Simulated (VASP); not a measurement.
Write the native input for VASP 6.6.1 that does the following.

* Task: single point
* Functional: PBE-based global hybrid with 15 % exact exchange
* Potentials or basis: VASP PAW PBE potentials, release 64 (Zn, F)
* Cutoff: 520 eV
* k mesh: 4 × 4 × 4
* Occupations: gaussian, width 0.01 eV
* Spin: no spin polarisation
* Dipole correction: no
* Grid for exact exchange (PRECFOCK): Normal
* Share of exact exchange: 0.15
* Further INCAR settings: ALGO = Normal; EDIFF = 1e-06; NBANDS = 20

ZnF2:

```
Zn F
1.0
     0.00000    2.49265    2.49265
     2.49265    0.00000    2.49265
     2.49265    2.49265    0.00000
Zn F
1 2
Direct
  0.00000 0.00000 0.00000
  0.25000 0.25000 0.25000
  0.75000 0.75000 0.75000
```

One way to write it, as run:

POSCAR

```
ZnF2
1.0
    0.0000000000      2.4926535285      2.4926535285
    2.4926535285      0.0000000000      2.4926535285
    2.4926535285      2.4926535285      0.0000000000
Zn F
1 2
Direct
    0.0000000000      0.0000000000      0.0000000000
    0.2500000000      0.2500000000      0.2500000000
    0.7500000000      0.7500000000      0.7500000000
```

INCAR.step1

```
PREC = Accurate
ENCUT = 520
EDIFF = 1E-5
ISMEAR = 0
SIGMA = 0.01
LREAL = False
LASPH = True
NELM = 120
ALGO = Normal
ISIF = 2
LWAVE = True
LCHARG = False
NBANDS = 20
GGA = PE
GGA_COMPAT = False
```

INCAR.step2

```
PREC = Accurate
ENCUT = 520
EDIFF = 1E-6
ISMEAR = 0
SIGMA = 0.01
LREAL = False
LASPH = True
NELM = 120
ALGO = Normal
ISIF = 2
LWAVE = False
LCHARG = False
GGA = PE
LHFCALC = True
AEXX = 0.15
PRECFOCK = Normal
NBANDS = 20
ISTART = 1
GGA_COMPAT = False
```

KPOINTS

```
regular mesh
0
Gamma
  4 4 4
```

Potentials or basis: VASP PAW PBE potentials, release 64 (Zn, F).

Command:

```console
$ cat potpaw_PBE.64/Zn/POTCAR potpaw_PBE.64/F/POTCAR > POTCAR
$ cp INCAR.step1 INCAR
$ mpirun -np 1 vasp_std > vasp.out
$ cp INCAR.step2 INCAR
$ mpirun -np 1 vasp_std > vasp.out
```

It gave:

```yaml
Pressure: 4.5 GPa
Band_gap_on_the_k_mesh: 5.35 eV (least direct gap 6.24 eV)
```

Caveat: the k points lie up to 0.55 Å⁻¹ apart; the structure was generated, so it needn't be the stable form of ZnF2; the PAW data sets were made with another functional, which shifts forces and pressure a little.

Run time: 6.4 min on 1 thread of AMD EPYC 7R13 Processor (Zen 3), on a shared host, peak memory 0.13 GiB.
